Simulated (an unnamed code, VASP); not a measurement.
Two plane-wave programs on Si16B

File INCAR:

```
PREC     = Accurate       # precision mode
ENCUT    = 520            # plane-wave cutoff, eV
EDIFF    = 1E-6           # SCF threshold, eV
ISMEAR   = -1             # smearing method
SIGMA    = 0.05           # smearing width, eV
LREAL    = Auto         
LASPH    = T              # aspherical terms in the spheres
NELM     = 150            # most SCF steps
ALGO     = Normal         # electronic algorithm
ISIF     = 2              # what is computed and relaxed
LWAVE    = F              # write WAVECAR
LCHARG   = F              # write CHGCAR
ISPIN    = 2              # spin polarisation
MAGMOM   = 0 0 0 0 0 0 0 0 0 0 0 0 0 0 0 0 1 # initial moments
LORBIT   = 11             # projections on sites
GGA      = CA             # functional
IBRION   = 2              # ionic algorithm
NSW      = 45             # ionic steps
EDIFFG   = -0.08          # ionic threshold
KPAR     = 2
```

KPOINTS

```
Automatic mesh
0
Gamma
  2 2 2
```

Contents of POSCAR:

```
Si16B
1.0
    0.0000000000      5.4300000000      5.4300000000
    5.4300000000      0.0000000000      5.4300000000
    5.4300000000      5.4300000000      0.0000000000
Si B
16 1
Direct
    0.0000000000      0.0000000000      0.0000000000
    0.1250000000      0.1250000000      0.1250000000
    0.0000000000      0.0000000000      0.5000000000
    0.1250000000      0.1250000000      0.6250000000
    0.0000000000      0.5000000000      0.0000000000
    0.1250000000      0.6250000000      0.1250000000
    0.0000000000      0.5000000000      0.5000000000
    0.1250000000      0.6250000000      0.6250000000
    0.5000000000      0.0000000000      0.0000000000
    0.6250000000      0.1250000000      0.1250000000
    0.5000000000      0.0000000000      0.5000000000
    0.6250000000      0.1250000000      0.6250000000
    0.5000000000      0.5000000000      0.0000000000
    0.6250000000      0.6250000000      0.1250000000
    0.5000000000      0.5000000000      0.5000000000
    0.6250000000      0.6250000000      0.6250000000
    0.7414090000      0.7461874000      0.7521137000
```

Input for the unnamed code:

```yaml
crystal:
  lattice:
    - [0.0, 5.43, 5.43]
    - [5.43, 0.0, 5.43]
    - [5.43, 5.43, 0.0]
  atoms:
    - { symbol: Si, position: [0.0, 0.0, 0.0] }
    - { symbol: Si, position: [0.125, 0.125, 0.125] }
    - { symbol: Si, position: [0.0, 0.0, 0.5] }
    - { symbol: Si, position: [0.125, 0.125, 0.625] }
    - { symbol: Si, position: [0.0, 0.5, 0.0] }
    - { symbol: Si, position: [0.125, 0.625, 0.125] }
    - { symbol: Si, position: [0.0, 0.5, 0.5] }
    - { symbol: Si, position: [0.125, 0.625, 0.625] }
    - { symbol: Si, position: [0.5, 0.0, 0.0] }
    - { symbol: Si, position: [0.625, 0.125, 0.125] }
    - { symbol: Si, position: [0.5, 0.0, 0.5] }
    - { symbol: Si, position: [0.625, 0.125, 0.625] }
    - { symbol: Si, position: [0.5, 0.5, 0.0] }
    - { symbol: Si, position: [0.625, 0.625, 0.125] }
    - { symbol: Si, position: [0.5, 0.5, 0.5] }
    - { symbol: Si, position: [0.625, 0.625, 0.625] }
    - { symbol: B, position: [0.741409, 0.7461874, 0.7521137], spin: 1.0 }
magnetization:
  spin_polarized: true
basis:
  ecutwfc: 420.0
kpoints:
  mp_grid: { grid: [2, 2, 2] }
hamiltonian:
  xc: lda
  pseudopotentials: { kind: paw, paw: { folder: soft_1 } }
scf:
  occupations: { method: fermi_dirac, width: 0.05 }
  lower_state_search: "off"
relax:
  f_tol: 0.08
  max_steps: 25
  adjacent_minimum: "off"
```

Alike in both runs: task relaxation of the atoms; functional LDA; k mesh 2 × 2 × 2; occupations fermi-dirac, width 0.05 eV; collinear spin.

```csv
,VASP,unnamed code
version,VASP 6.6.1,unnamed code
potentials or method,"VASP PAW LDA potentials, release 64 (Si, B)","scalar-relativistic, plane waves, PAW"
plane-wave cutoff (eV),520,420
valence electrons in the cell,67,67
```

|  | VASP | unnamed code | unnamed code less VASP |
| --- | --- | --- | --- |
| net moment per atom (μB) | 0.00 | 0.00 | 0.000 |

The unnamed code warns that its potentials were made for another functional, while VASP's fit it. LDA's correlation is that of Perdew and Zunger in VASP and of Perdew and Wang (1992) in the unnamed code. The unnamed code's warnings: seeded moment not kept.

The k mesh is coarse, so the values compare programs but aren't converged.

How long it took:

- unnamed code: 126 s of wall time on 1 thread of an Arm Neoverse V2, started by `dft run input.yaml --threads 1 --pin off --max-ram 3072MiB --backend cpu --events-out ev --progress --plain --runs-dir out`.

Each run was timed once on a shared host, so it is rough. The unnamed code's time covers its whole relaxation, of 10 steps. The unnamed code was a development build.
